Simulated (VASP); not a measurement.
Input of a VASP 6.6.1 run:

The input INCAR:

```
SYSTEM = TaS2
PREC = Accurate ; ENCUT = 400
EDIFF = 1E-6 ; ISMEAR = 0
SIGMA = 0.04 ; LREAL = .False.
LASPH = .True. ; NELM = 120
ALGO = Normal ; ISIF = 2
LWAVE = .False. ; LCHARG = .False.
LDIPOL = .True. ; IDIPOL = 3
DIPOL = 0.5 0.5 0.625 ; GGA = PS
IVDW = 13 ; NBANDS = 18
GGA_COMPAT = .False. ; NELMDL = -8
```

KPOINTS

```
regular mesh
0
Gamma
  12 12 1
  0 0 0
```

File POSCAR:

```
TaS2
1.0
    3.2677705840      0.0000000000      0.0000000000
   -1.6338852920      2.8299723394      0.0000000000
    0.0000000000      0.0000000000     24.6800000000
S Ta
2 1
Direct
    0.3333333333      0.6666666667      0.5614776790
    0.3333333333      0.6666666667      0.6883709522
    0.0000000000      0.0000000000      0.6247871113
```

Potentials or basis: VASP PAW PBE potentials, release 64 (S, Ta_pv).

The run is started by

```bash
$ cat potpaw_PBE.64/S/POTCAR potpaw_PBE.64/Ta_pv/POTCAR > POTCAR
$ mpirun -np 1 vasp_std > vasp.out
```

Predict the dispersion energy per atom.

-0.125 eV.

What does it give for the largest force?

0.083 eV/Å.

Forces on the atoms (eV/Å):
```
S    0.000  0.000 -0.046
S    0.000  0.000 -0.037
Ta   0.000  0.000  0.083
```

Caveat: the PAW data sets were made with another functional, which shifts forces and pressure a little.

The PBEsol+D4 single point behind this (3 atoms in its input) needed 2.4 min of wall time on one MPI rank of AMD EPYC 7R13. The host was shared with other jobs, which can slow a run.
